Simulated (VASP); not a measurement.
A run of VASP 6.6.1 is set up as follows.

INCAR

```
SYSTEM = AlB2Sb3
PREC = Accurate ; ENCUT = 500
EDIFF = 1E-6 ; ISMEAR = 0
SIGMA = 0.2 ; LREAL = .False.
LASPH = .True. ; NELM = 120
ALGO = Normal ; ISIF = 2
LWAVE = .False. ; LCHARG = .True.
GGA = PE ; LELF = .True.
LVHAR = .True. ; NBANDS = 21
GGA_COMPAT = .False.
```

The input KPOINTS:

```
regular mesh
0
Gamma
  6 6 6
  0 0 0
```

The input POSCAR:

```
AlB2Sb3
1.0
   -1.9134230323      1.9134230323      7.7524674549
    1.9134230323     -1.9134230323      7.7524674549
    1.9134230323      1.9134230323     -7.7524674549
Al B Sb
1 2 3
Direct
    0.0000000000      0.0000000000      0.0000000000
    0.3297072817      0.3297072817      0.0000000000
    0.6702927183      0.6702927183      0.0000000000
    0.8225307029      0.8225307029      0.0000000000
    0.1774692971      0.1774692971      0.0000000000
    0.5000000000      0.5000000000      0.0000000000
```

Potentials or basis: VASP PAW PBE potentials, release 64 (Al, B, Sb).

Command:

```sh
$ cat potpaw_PBE.64/Al/POTCAR potpaw_PBE.64/B/POTCAR potpaw_PBE.64/Sb/POTCAR > POTCAR
$ mpirun -np 1 vasp_std > vasp.out
```

Task: What does it give for the band gap on the k mesh?

Result: Zero (bands 12 and 13 overlap by 3.15 eV).

Task: Predict the largest force.

Result: 0.014 eV/Å.

Task: Estimate the pressure.

Result: 0.1 GPa.

Stress tensor (GPa, compression positive):
```
-0.07  0.00  0.00
 0.00 -0.07  0.00
 0.00  0.00  0.48
```

Caveat: spin-orbit coupling is left out, which moves the levels of the heavy elements.

The PBE single point behind this (6 atoms in its input) took 4.1 min of wall time on one MPI rank of Intel Xeon 8481C. The host was shared, so the time is rough.
